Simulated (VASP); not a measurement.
Write the native input for VASP 6.6.1 that does the following.

```
Task                   : single point
Functional             : PBE
Potentials or basis    : VASP PAW PBE potentials, release 64 (Na_pv, Fe, N)
Cutoff                 : 600 eV
k mesh                 : 6 × 6 × 2
Occupations            : gaussian, width 0.01 eV
Spin                   : no spin polarisation
Dipole correction      : no
Further INCAR settings : ALGO = Normal; EDIFF = 1e-06; NBANDS = 29; ISYM = 0
```

The structure of NaFeN lies in POSCAR:

```
NaFeN
1.0
    2.9738495569      0.0000000000      0.0000000000
   -1.4869247785      2.5754292633      0.0000000000
    0.0000000000      0.0000000000      9.7327210918
Na Fe N
2 2 2
Direct
    0.6666666667      0.3333333333      0.7608134554
    0.3333333333      0.6666666667      0.2608134554
    0.0000000000      0.0000000000      0.5182365484
    0.0000000000      0.0000000000      0.0182365484
    0.3333333333      0.6666666667      0.5655899962
    0.6666666667      0.3333333333      0.0655899962
```

These files were run (other wordings do the same):

INCAR

```
PREC = Accurate
ENCUT = 600
EDIFF = 1E-6
ISMEAR = 0
SIGMA = 0.01
LREAL = F
LASPH = T
NELM = 120
ALGO = Normal
ISIF = 2
LWAVE = F
LCHARG = F
GGA = PE
ISYM = 0
NBANDS = 29
GGA_COMPAT = F
```

KPOINTS

```
Automatic mesh
0
Gamma
  6 6 2
```

Potentials or basis: VASP PAW PBE potentials, release 64 (Na_pv, Fe, N).

The run is started by

```console
$ cat potpaw_PBE.64/Na_pv/POTCAR potpaw_PBE.64/Fe/POTCAR potpaw_PBE.64/N/POTCAR > POTCAR
$ mpirun -np 1 vasp_std > vasp.out
```

Results of the run:

```yaml
Pressure: 4.8 GPa
Largest_force: 0.261 eV/Å
Band_gap_on_the_k_mesh: 0.33 eV (least direct gap 0.67 eV)
```

Caveat: the cell stands under pressure.

Run time: 2.5 min on 1 thread of Intel(R) Xeon(R) Processor (Emerald Rapids), with other jobs on the host, peak memory 0.26 GiB.
